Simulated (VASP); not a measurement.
# Ni (P6_3/mmc) in VASP: notebook, part 3 of 3

VASP 6.6.1. Earlier steps stand in the parts before.

## Step 4: Single point, BLYP+D3(BJ), collinear spin, antiferromagnetic start

This run uses another cell than the first one, of 10.59 Å³/atom.

Input file INCAR:

```
SYSTEM = Ni
AGGAC = 1.0
AGGAX = 1.0
ALDAC = 0.0
ALDAX = 1.0
ALGO = Normal
EDIFF = 1E-6
ENCUT = 520
GGA = B5
ISIF = 2
ISMEAR = -1
ISPIN = 2
IVDW = 12
LASPH = .True.
LCHARG = .False.
LMAXMIX = 4
LORBIT = 11
LREAL = .False.
LWAVE = .False.
MAGMOM = 1 -1
NBANDS = 21
NELM = 150
PREC = Accurate
SIGMA = 0.1
VDW_A1 = 0.4298
VDW_A2 = 4.2359
VDW_S6 = 1.0
VDW_S8 = 2.6996
```

Input file KPOINTS:

```
k-points
0
Gamma
  15 15 8
  0 0 0
```

Input file POSCAR:

```
Ni
1.0
    2.4606774862     -0.0000002902      0.0000000000
   -1.2303384918      2.1310093586      0.0000000000
    0.0000000000      0.0000000000      4.0375719433
Ni
2
Direct
    0.3333333333      0.6666666667      0.2500000000
    0.6666666667      0.3333333333      0.7500000000
```

Potentials or basis: VASP PAW PBE potentials, release 64 (Ni).

Launch:

```bash
cat potpaw_PBE.64/Ni/POTCAR > POTCAR
mpirun -np 1 vasp_std > vasp.out
```

OUTCAR:

```text
SYSTEM = Ni
   EDIFF = 1E-6
   ENCUT = 520
   GGA = B5
   ISIF = 2
   ISMEAR = -1
   ISPIN = 2
   IVDW = 12
   LASPH = .True.
   LORBIT = 11
   LREAL = .False.
   NELM = 150
   PREC = Accurate
 IVDW          = 12

 ion  position               nearest neighbor table
   1  0.333  0.667  0.250-   2 2.47   2 2.47   2 2.47   2 2.47   2 2.47   2 2.47
   2  0.667  0.333  0.750-   1 2.47   1 2.47   1 2.47   1 2.47   1 2.47   1 2.47

  LATTYP: Found a hexagonal cell.
 ALAT       =     2.4606774862
 C/A-ratio  =     1.6408375197

  Lattice vectors:

 A1 = (   2.4606774862,  -0.0000002902,   0.0000000000)
 A2 = (  -1.2303384918,   2.1310093586,   0.0000000000)
 A3 = (   0.0000000000,   0.0000000000,   4.0375719433)

Analysis of symmetry for initial positions (statically):
=====================================================================
 Subroutine PRICEL returns:
 Original cell was already a primitive cell.

 Routine SETGRP: Setting up the symmetry group for a
 hexagonal supercell.

 Subroutine GETGRP returns: Found 24 space group operations
 (whereof 12 operations were pure point group operations)
 out of a pool of 24 trial point group operations.

The static configuration has the point symmetry D_3d.
 The point group associated with its full space group is D_6h.

Analysis of symmetry for dynamics (positions and initial velocities):
=====================================================================
 Subroutine PRICEL returns:
 Original cell was already a primitive cell.

 Routine SETGRP: Setting up the symmetry group for a
 hexagonal supercell.

 Subroutine GETGRP returns: Found 24 space group operations
 (whereof 12 operations were pure point group operations)
 out of a pool of 24 trial point group operations.

The dynamic configuration has the point symmetry D_3d.
 The point group associated with its full space group is D_6h.

Analysis of structural, dynamic, and magnetic symmetry:
=====================================================================
 Subroutine PRICEL returns:
 Original cell was already a primitive cell.

 Routine SETGRP: Setting up the symmetry group for a
 hexagonal supercell.

 Subroutine GETGRP returns: Found 24 space group operations
 (whereof 12 operations were pure point group operations)
 out of a pool of 24 trial point group operations.

The overall configuration has the point symmetry D_3d.
 The point group associated with its full space group is D_6h.

 Subroutine INISYM returns: Found 24 space group operations
 (whereof 12 operations are pure point group operations),
 and found     1 'primitive' translations

----------------------------------------------------------------------------------------

                                     Primitive cell

  volume of cell :      21.1719

  direct lattice vectors                    reciprocal lattice vectors
     2.460677486 -0.000000290  0.000000000     0.406392172  0.234630566  0.000000000
    -1.230338492  2.131009359  0.000000000     0.000000055  0.469261228  0.000000000
     0.000000000  0.000000000  4.037571943     0.000000000  0.000000000  0.247673605

  length of vectors
     2.460677486  2.460677486  4.037571943     0.469261228  0.469261228  0.247673605

  position of ions in fractional coordinates (direct lattice)
     0.333333333  0.666666667  0.250000000
[... 72 lines left out ...]
   ISPIN  =      2    spin polarized calculation?
   LNONCOLLINEAR =      F non collinear calculations
   LSORBIT =      F    spin-orbit coupling
   LASPH  =      T    aspherical Exc in radial PAW
   ENCUT  =  520.0 eV  38.22 Ry    6.18 a.u.   4.58  4.58  7.51*2*pi/ulx,y,z
   NELM   =    150;   NELMIN=  2; NELMDL= -5     # of ELM steps
   EDIFF  = 0.1E-05   stopping-criterion for ELM
   LREAL  =      F    real-space projection
   EDIFFG = 0.1E-04   stopping-criterion for IOM
   NSW    =      0    number of steps for IOM
   IBRION =     -1    ionic relax: 0-MD 1-quasi-New 2-CG
   NFREE  =      0    steps in history (QN), initial steepest desc. (CG)
   ISIF   =      2    stress and relaxation
   ISYM   =      2    0-nonsym 1-usesym 2-fastsym
   POTIM  = 0.5000    time-step for ionic-motion
   TEBEG  =    0.0;   TEEND  =   0.0 temperature during run
   PSTRESS=    0.0 pullay stress
   NELECT =      20.0000    total number of electrons
   NUPDOWN=      -1.0000    fix difference up-down
   EMIN   =  10.00;   EMAX   =-10.00  energy-range for DOS
   EFERMI =   0.00;   METHOD = LEGACY
   ISMEAR =    -1;   SIGMA  =   0.10  broadening in eV -4-tet -1-fermi 0-gaus
   EFERMI_NEDOS =   21; number of points for ismear=-14 and -15
   IALGO  =     38    algorithm
   IMIX   =      4    mixing-type and parameters
     AMIX     =   0.40;   BMIX     =  1.00
     AMIX_MAG =   1.60;   BMIX_MAG =  1.00
  volume/ion in A,a.u.               =      10.59        71.44
  Fermi-wavevector in a.u.,A,eV,Ry     =   1.606318  3.035500 35.106514  2.580256
  Thomas-Fermi vector in A             =   2.702524
   LORBIT       =     11    0 simple, 1 ext, 2 COOP (PROOUT), +10 PAW based schemes
   GGA     = B5    functional components
   LHFCALC =     F    Hartree Fock is set to
   AEXX    =    0.0000 exact exchange contribution
   IVDW    =    12    specifies the selected vdW correction
   LEPSILON=     F    determine dielectric tensor
   LRPA    =     F    only Hartree local field effects (RPA)
 spin polarized calculation
  energy-cutoff  :      520.00
  volume of cell :       21.17
 maximum number of plane-waves:       586
   NGX =  9   NGY =  9   NGZ = 15

 number of electron      19.9999993 magnetization      -0.0000000

 number of electron      19.9999993 magnetization       0.0000000

 Free energy of the ion-electron system (eV)
  ---------------------------------------------------
  ext. energy  EPLUGINS =         0.00000000
  ---------------------------------------------------
  free energy    TOTEN  =        -9.08879163 eV

  energy without entropy =       -8.90630599  energy(sigma->0) =       -8.99754881

 E-fermi :  10.0922     XC(G=0): -12.8202

 val. band max:       10.0911638908   @ k =   0.4000   0.0000   0.0000
 cond. band min:      10.0977546729   @ k =   0.4667   0.0000   0.0000
 fundamental gap:      0.0065907821
 Fermi energy:        10.0922075512

 spin component 1

 k-point     1 :       0.0000    0.0000    0.0000
  band No.  band energies     occupation
      1       1.1808      1.00000
      2       5.5130      1.00000
      3       8.1099      1.00000
      4       8.1896      1.00000
      5       8.1896      1.00000
      6       8.4745      1.00000
[... 565 lines left out ...]
     20      39.7322      0.00000
     21      44.4076      0.00000

 [... further k-points ...]

 spin component 2

 k-point     1 :       0.0000    0.0000    0.0000
  band No.  band energies     occupation
      1       1.1808      1.00000
      2       5.5130      1.00000
      3       8.1099      1.00000
      4       8.1896      1.00000
      5       8.1896      1.00000
      6       8.4745      1.00000
[... 565 lines left out ...]
     20      39.7322      0.00000
     21      44.4076      0.00000

 [... further k-points ...]

------------------------ aborting loop because EDIFF is reached ----------------------------------------

 Edisp (eV)   -2.16264

 E8    (eV) :    -1.5834

  FORCE on cell =-STRESS in cart. coord.  units (eV):
  Direction    XX          YY          ZZ          XY          YZ          ZX
  --------------------------------------------------------------------------------------
  -------------------------------------------------------------------------------------
  Total      -0.14470    -0.14470    -0.03539     0.00000     0.00000     0.00000
  in kB     -10.94987   -10.94987    -2.67837     0.00000     0.00000     0.00000
  external pressure =       -8.19 kB  Pullay stress =        0.00 kB

 VOLUME and BASIS-vectors are now :
 -----------------------------------------------------------------------------
  energy-cutoff  :      520.00
  volume of cell :       21.17
      direct lattice vectors                 reciprocal lattice vectors
     2.460677486 -0.000000290  0.000000000     0.406392172  0.234630566  0.000000000
    -1.230338492  2.131009359  0.000000000     0.000000055  0.469261228  0.000000000
     0.000000000  0.000000000  4.037571943     0.000000000  0.000000000  0.247673605

 POSITION                                       TOTAL-FORCE (eV/Angst)
 -----------------------------------------------------------------------------------
      0.00000      1.42067      1.00939        -0.000000      0.000000      0.000000
      1.23034      0.71034      3.02818         0.000000     -0.000000     -0.000000
 -----------------------------------------------------------------------------------
    total drift:                               -0.000000      0.000000     -0.000000

  FREE ENERGIE OF THE ION-ELECTRON SYSTEM (eV)
  ---------------------------------------------------
  free  energy   TOTEN  =       -11.2514322487 eV

  energy  without entropy=      -11.0689466055  energy(sigma->0) =      -11.16018943

 total charge

# of ion       s       p       d       tot
------------------------------------------
    1        0.507   0.503   8.394   9.404
    2        0.507   0.503   8.394   9.404
--------------------------------------------------
tot          1.014   1.005  16.788  18.808

 magnetization (x)

# of ion       s       p       d       tot
------------------------------------------
    1        0.000   0.000  -0.000  -0.000
    2       -0.000  -0.000   0.000   0.000
--------------------------------------------------
tot          0.000   0.000   0.000   0.000
```

It took 2.2 min on 1 thread of Oxide Virtual Turin-like, shared host; peak memory 0.17 GiB.

Results:

* Free energy: -11.2514 eV
* Pressure: -0.8 GPa
* Band gap on the k mesh: zero (filled and empty bands overlap)
* Net moment: 0.00 μB per cell
* Valence electrons inside the program's atomic spheres: Ni 9.40
* Dispersion energy per atom: -1.081 eV

Levels at points of the mesh, in eV from the Fermi level:
Spin up:
| k point | band 6 | band 7 | band 8 | band 9 | band 10 | band 11 | band 12 | band 13 | band 14 | band 15 |
| --- | --- | --- | --- | --- | --- | --- | --- | --- | --- | --- |
| (0.00, 0.00, 0.00) | -1.62 | -1.62 | -1.19 | -1.19 | -0.18 | -0.18 | -0.03 | 6.20 | 23.38 | 25.13 |
| (0.00, 0.00, 0.50) | -1.95 | -1.95 | -1.95 | -0.49 | -0.49 | -0.49 | -0.49 | 14.96 | 14.96 | 24.06 |
Spin down:
| k point | band 8 | band 9 | band 10 | band 11 | band 12 | band 13 |
| --- | --- | --- | --- | --- | --- | --- |
| (0.00, 0.00, 0.00) | -1.19 | -1.19 | -0.18 | -0.18 | -0.03 | 6.20 |
| (0.00, 0.00, 0.50) | -1.95 | -0.49 | -0.49 | -0.49 | -0.49 | 14.96 |

Caveat: the dispersion term is far too large for a dense solid, which distorts pressure and volume; the moments typed at the start vanished in this run; the PAW data sets were made with another functional, which shifts forces and pressure a little.

## Step 5: Relaxation of cell and atoms, BLYP+D3(BJ), collinear spin, antiferromagnetic start

This run uses another cell than the first one, of 10.57 Å³/atom.

Input file INCAR:

```
SYSTEM = Ni
PREC     = Accurate       ! precision mode
ENCUT    = 600            ! plane-wave cutoff, eV
EDIFF    = 1E-6           ! SCF threshold, eV
ISMEAR   = -1             ! smearing method
SIGMA    = 0.1            ! smearing width, eV
LREAL    = .FALSE.        ! projectors in reciprocal space
LASPH    = .TRUE.         ! aspherical terms in the spheres
NELM     = 150            ! most SCF steps
ALGO     = Normal         ! electronic algorithm
ISIF     = 3              ! what is computed and relaxed
LWAVE    = .FALSE.        ! write WAVECAR
LCHARG   = .FALSE.        ! write CHGCAR
ISPIN    = 2              ! spin polarisation
MAGMOM   = 1 -1           ! initial moments
LORBIT   = 11             ! projections on sites
LMAXMIX  = 4              ! l up to which the mixer works
GGA      = B5             ! functional
ALDAX    = 1.0          
AGGAX    = 1.0          
AGGAC    = 1.0          
ALDAC    = 0.0          
IVDW     = 12             ! dispersion correction
VDW_S6   = 1.0          
VDW_S8   = 2.6996       
VDW_A1   = 0.4298       
VDW_A2   = 4.2359       
IBRION   = 2              ! ionic algorithm
NSW      = 80             ! ionic steps
EDIFFG   = -0.01          ! ionic threshold
```

Input file KPOINTS:

```
regular mesh
0
G
  15 15 8
  0 0 0
```

Input file POSCAR:

```
Ni
1.0
    2.4480230000      0.0000000000      0.0000000000
   -1.2240110000      2.1200500000      0.0000000000
    0.0000000000      0.0000000000      4.0728080000
Ni
2
Direct
    0.3333333333      0.6666666667      0.2500000000
    0.6666666667      0.3333333333      0.7500000000
```

Launch:

```bash
cat potpaw_PBE.64/Ni/POTCAR > POTCAR
mpirun -np 1 vasp_std > vasp.out
```

It took 4 min on 1 thread of Oxide Virtual Turin-like, shared host; peak memory 0.18 GiB.

Results (log left out):

```yaml
Free_energy: -11.2528 eV
Relaxed_volume: 10.53 Å³/atom
Relaxed_cell: a = 2.454 Å, b = 2.454 Å, c = 4.041 Å, α = 90.00°, β = 90.00°, γ = 120.00°
Space_group_after_relaxing_to_0.1_Å: P6_3/mmc (No. 194)
Energy_gained_by_relaxing: 0.5 meV/atom
Ionic_steps: 5
Pressure_after_relaxing: 0.0 GPa
Band_gap_on_the_k_mesh: zero (filled and empty bands overlap)
Net_moment: 0.00 μB per cell
Valence_electrons_inside_the_program's_atomic_spheres: Ni 9.41
Dispersion_energy_per_atom: -1.087 eV
```

The path:
```
step  energy change (eV)  largest force (eV/Å)  pressure (GPa)  volume (Å³)
   1              0.0000                0.0000           -0.63        21.14
   2             -0.0009                0.0000            0.58        21.01
   3             -0.0009                0.0000            0.61        21.02
   4             -0.0010                0.0000           -0.25        21.10
   5             -0.0011                0.0000            0.01        21.07
```

Final structure:
```
CELL_PARAMETERS angstrom
2.45351 0.00000 0.00000
-1.22675 2.12480 0.00000
0.00000 0.00000 4.04136
ATOMIC_POSITIONS crystal
Ni 0.33333 0.66667 0.25000
Ni 0.66667 0.33333 0.75000
```

Levels at points of the mesh, in eV from the Fermi level:
Spin up:
```csv
k point,band 6,band 7,band 8,band 9,band 10,band 11,band 12,band 13,band 14
"(0.00, 0.00, 0.00)",-1.63,-1.63,-1.19,-1.19,-0.18,-0.18,-0.08,6.18,23.48
"(0.00, 0.00, 0.50)",-1.96,-1.96,-1.96,-0.49,-0.49,-0.49,-0.49,14.91,14.91
```
Spin down:
| k point | band 8 | band 9 | band 10 | band 11 | band 12 | band 13 |
| --- | --- | --- | --- | --- | --- | --- |
| (0.00, 0.00, 0.00) | -1.19 | -1.19 | -0.18 | -0.18 | -0.08 | 6.18 |
| (0.00, 0.00, 0.50) | -1.96 | -0.49 | -0.49 | -0.49 | -0.49 | 14.91 |

Caveat: the dispersion term is far too large for a dense solid, which distorts pressure and volume; the moments typed at the start vanished in this run; the PAW data sets were made with another functional, which shifts forces and pressure a little.

## Step 6: The runs side by side

| task | level | potentials or basis | cell | cutoff (eV) | gap on the mesh (eV) | pressure (GPa) | moment (μB) |
| --- | --- | --- | --- | --- | --- | --- | --- |
| single point | LDA | VASP PAW LDA potentials, release 64 (Ni) | a = 2.422, b = 2.422, c = 3.969 Å, angles 90.0, 90.0, 120.0°, 2 atoms | 520 | none | -1.0 | 0.00 |
| single point | PBEsol | VASP PAW PBE potentials, release 64 (Ni) | a = 2.450, b = 2.450, c = 4.015 Å, angles 90.0, 90.0, 120.0°, 2 atoms | 520 | none | -0.9 | 0.00 |
| single point | BLYP+D3(BJ) | VASP PAW PBE potentials, release 64 (Ni) | a = 2.461, b = 2.461, c = 4.038 Å, angles 90.0, 90.0, 120.0°, 2 atoms | 520 | none | -0.8 | 0.00 |
| relaxation of cell and atoms | BLYP+D3(BJ) | VASP PAW PBE potentials, release 64 (Ni) | relaxed from a = 2.448, b = 2.448, c = 4.073 Å, angles 90.0, 90.0, 120.0°, 2 atoms | 600 | none | 0.0 | 0.00 |

Alike in all rows: spin collinear, antiferromagnetic start; k mesh 15 × 15 × 8; smearing fermi-dirac 0.1 eV.

Caveats: the moments typed at the start vanished in this run; the PAW data sets were made with another functional, which shifts forces and pressure a little (at least some runs); the dispersion term is far too large for a dense solid, which distorts pressure and volume (at least some runs).

Absolute energies hang on the potentials; compare differences alone.
